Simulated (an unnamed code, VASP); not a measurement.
## PbSe in VASP and in the unnamed code

Contents of POSCAR:

```
PbSe
1.0
    0.0000000000      3.0889947910      3.0889947910
    3.0889947910      0.0000000000      3.0889947910
    3.0889947910      3.0889947910      0.0000000000
Pb Se
1 1
Direct
    0.5000000000      0.5000000000      0.5000000000
    0.0000000000      0.0000000000      0.0000000000
```

INCAR.step1

```
SYSTEM = PbSe
ALGO = Normal ; EDIFF = 1E-4
ENCUT = 520 ; GGA = PE
ISMEAR = 0 ; LASPH = .True.
LCHARG = .False. ; LREAL = .False.
LWAVE = .True. ; NBANDS = 17
NELM = 60 ; PREC = Accurate
SIGMA = 0.05
```

File INCAR.step2:

```
SYSTEM = PbSe
ALGO = Normal ; EDIFF = 1E-7
ENCUT = 520 ; ISIF = 2
ISMEAR = 0 ; ISTART = 1
LASPH = .True. ; LCHARG = .False.
LMIXTAU = .True. ; LREAL = .False.
LWAVE = .False. ; METAGGA = R2SCAN
NBANDS = 17 ; NELM = 60
PREC = Accurate ; SIGMA = 0.05
```

File KPOINTS:

```
k-points
0
Gamma
  10 10 10
  0 0 0
```

Input for the unnamed code:

```yaml
crystal:
  lattice:
    - [0.0, 3.0889948006, 3.0889948006]
    - [3.0889948006, 0.0, 3.0889948006]
    - [3.0889948006, 3.0889948006, 0.0]
  atoms:
    - { symbol: Pb, position: [0.5, 0.5, 0.5] }
    - { symbol: Se, position: [0.0, 0.0, 0.0] }
basis:
  ecutwfc: 500
  ecutrho_ratio: 4
kpoints:
  mp_grid: { grid: [10, 10, 10] }
  band_path:
    path:
      - [[0.0, 0.0, 0.0], [0.5, 0.0, 0.5], [0.625, 0.25, 0.625]]
      - [[0.375, 0.375, 0.75], [0.0, 0.0, 0.0], [0.5, 0.5, 0.5], [0.5, 0.25, 0.75], [0.5, 0.0, 0.5]]
    npoints: 14
hamiltonian:
  xc: r2scan
scf:
  occupations: { method: gaussian, width: 0.05 }
  n_extra_bands: 11
output:
  forces: true
  stress: true
  eigenvalues: true
  populations: true
  dos: { projected: true, de: 0.02, nscf_kmesh: { grid: [15, 15, 15] } }
  bader: true
  write_density: true
  write_potential: true
  elf: true
  volumetric_format: npy
```

Alike in both runs: task single point; functional r2SCAN; k mesh 10 × 10 × 10; occupations gaussian, width 0.05 eV; no spin polarisation.

|  | VASP | unnamed code |
| --- | --- | --- |
| version | VASP 6.6.1 | unnamed code |
| potentials or method | VASP PAW PBE potentials, release 64 (Pb_d, Se) | scalar-relativistic, plane waves, PAW |
| plane-wave cutoff (eV) | 520 | 500 |
| valence electrons in the cell | 20 | 30 |

```csv
,VASP,unnamed code,unnamed code less VASP
gap on the k mesh at the Fermi level (eV),0.67,0.66,-0.006
least direct gap on the mesh (eV),0.67,0.66,-0.006
pressure (GPa),0.0,0.0,0.00
```

VASP's potentials were made for PBE, not for r2SCAN. VASP's potentials hold 20 valence electrons a cell and the unnamed code's 30, so a difference there can come from the potentials and not from the codes.

Spin-orbit coupling is off throughout.

How long it took:

- unnamed code: 19 s of wall time on 2 threads of an Arm Neoverse V1, started by `dft run input.yaml --threads 2 --pin off --max-ram 2662MiB --backend cpu --events-out ev --progress --plain --runs-dir out`.

Each run was timed once on a shared host, so it is rough. A time includes anything else that the run computed. The unnamed code was a development build. These times show the scale of the cost.
